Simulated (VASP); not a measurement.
Input of a VASP 6.6.1 run:

INCAR

```
SYSTEM = V
PREC = Accurate ; ENCUT = 500
EDIFF = 1E-6 ; ISMEAR = 0
SIGMA = 0.1 ; LREAL = .False.
LASPH = .True. ; NELM = 200
ALGO = Normal ; ISIF = 2
LWAVE = .False. ; LCHARG = .False.
ISPIN = 2 ; MAGMOM = 2 -2
LORBIT = 11 ; LMAXMIX = 4
GGA = PE ; NBANDS = 24
GGA_COMPAT = .False.
```

KPOINTS

```
Automatic mesh
0
Gamma
  8 8 8
  0 0 0
```

POSCAR

```
V
1.0
    3.0273000000      0.0000000000      0.0000000000
    0.0000000000      3.0273000000      0.0000000000
    0.0000000000      0.0000000000      3.0273000000
V
2
Direct
    0.0000000000      0.0000000000      0.0000000000
    0.5000000000      0.5000000000      0.5000000000
```

Potentials or basis: VASP PAW PBE potentials, release 64 (V_sv).

The run is started by

```sh
$ cat potpaw_PBE.64/V_sv/POTCAR > POTCAR
$ mpirun -np 1 vasp_std > vasp.out
```

(1) What does it give for the net moment?

(2) Estimate the band gap on the k mesh.

(3) Estimate the pressure.

## Answers

(1) 0.00 μB per cell.

(2) zero (filled and empty bands overlap).

(3) -5.1 GPa.

Caveat: the cell stands under tension; the moments typed at the start vanished in this run.

Time and hardware: the PBE single point behind this (2 atoms in its input) took 27 s on one MPI rank of Intel Xeon 8481C. The host was shared, so the time is rough.
